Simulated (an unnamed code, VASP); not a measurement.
CoO in VASP and in the unnamed code

The input INCAR:

```
PREC = Accurate
ENCUT = 700
EDIFF = 1E-6
ISMEAR = 0
SIGMA = 0.05
LREAL = False
LASPH = True
NELM = 200
ALGO = Normal
ISIF = 2
LWAVE = False
LCHARG = True
ISPIN = 2
MAGMOM = 2.54 2.54 0.32 0.32
LORBIT = 11
LMAXMIX = 4
LDAU = True
LDAUTYPE = 2
LDAUL = 2 -1
LDAUU = 1 0
LDAUJ = 0 0
LDAUPRINT = 1
GGA = PE
LELF = True
LVHAR = True
NBANDS = 35
GGA_COMPAT = False
```

KPOINTS

```
regular mesh
0
Gamma
  8 8 8
```

POSCAR

```
CoO
1.0
    0.0000000000      2.1315016600      2.1315016600
    2.1315016600      0.0000000000      2.1315016600
    4.2630033200      4.2630033200      0.0000000000
Co O
2 2
Direct
    0.0000000000      0.0000000000      0.0000000000
    0.0000000000      0.0000000000      0.5000000000
    0.5000000000      0.5000000000      0.2500000000
    0.5000000000      0.5000000000      0.7500000000
```

Input for the unnamed code:

```yaml
crystal:
  lattice:
    - [0.0, 2.13150166, 2.13150166]
    - [2.13150166, 0.0, 2.13150166]
    - [4.26300332, 4.26300332, 0.0]
  atoms:
    - { symbol: Co, position: [0.0, 0.0, 0.0], spin: 1.5 }
    - { symbol: O, position: [0.5, 0.5, 0.25] }
    - { symbol: Co, position: [0.0, 0.0, 0.5], spin: 1.5 }
    - { symbol: O, position: [0.5, 0.5, 0.75] }
basis:
  ecutwfc: 420
  ecutrho_ratio: 4
kpoints:
  mp_grid: { grid: [8, 8, 8] }
hamiltonian:
  xc: pbe
  hubbard:
    sites: [{ site: 0, l: d, u_eff: 1.0 }, { site: 2, l: d, u_eff: 1.0 }]
scf:
  occupations: { method: gaussian, width: 0.05 }
  lower_state_search: "off"
  max_iter: 150
output:
  forces: true
  stress: true
  eigenvalues: true
  populations: true
  hubbard: { sites: [{ site: 0, l: d }, { site: 2, l: d }] }
magnetization:
  spin_polarized: true
  initial_magnetization: 3.0
  spin_locking: { lock_magnetization: soft, n_iters: 12 }
```

Alike in both runs: task single point; functional PBE; k mesh 8 × 8 × 8; occupations gaussian, width 0.05 eV; collinear spin; Hubbard terms Co d U = 1.0 eV.

|  | VASP | unnamed code |
| --- | --- | --- |
| version | VASP 6.6.1 | unnamed code |
| potentials or method | VASP PAW PBE potentials, release 64 (Co_sv, O) | scalar-relativistic, plane waves, PAW |
| plane-wave cutoff (eV) | 700 | 420 |
| valence electrons in the cell | 46 | 46 |

|  | VASP | unnamed code | unnamed code less VASP |
| --- | --- | --- | --- |
| gap on the k mesh at the Fermi level (eV) | none | none | - |
| pressure (GPa) | -2.0 | 0.6 | +2.60 |
| net moment per atom (μB) | 1.50 | 1.49 | -0.008 |
| size of the moment on the site where the two differ most (μB) | 2.61 | 2.54 | -0.070 |

Site moments also hang on the region over which each program counts them. The programs project onto different local orbitals, so the same U acts differently, and such runs can settle in different states. A gap of «none» marks a metal or a gap that the smearing closes. The unnamed code's warnings: filled band counts differ across k points, stress scf threshold loose.

Run times:

|  | VASP | unnamed code |
| --- | --- | --- |
| wall time | not given | 18 s |
| run on | 1 core | 2 threads |
| processor | Intel Xeon 6975P-C (Granite Rapids) | Intel Xeon Platinum 8259CL (Skylake/Cascade Lake) |
| launch command | `mpirun -np 1 vasp_std > vasp.out` | `dft run input.yaml --threads 2 --pin off --max-ram 3072MiB --backend cpu --events-out ev --progress --plain --runs-dir out` |

Each time is that of a single run on a host shared with other jobs, which can slow it. A time includes anything else that the run computed. The unnamed code was a development build.
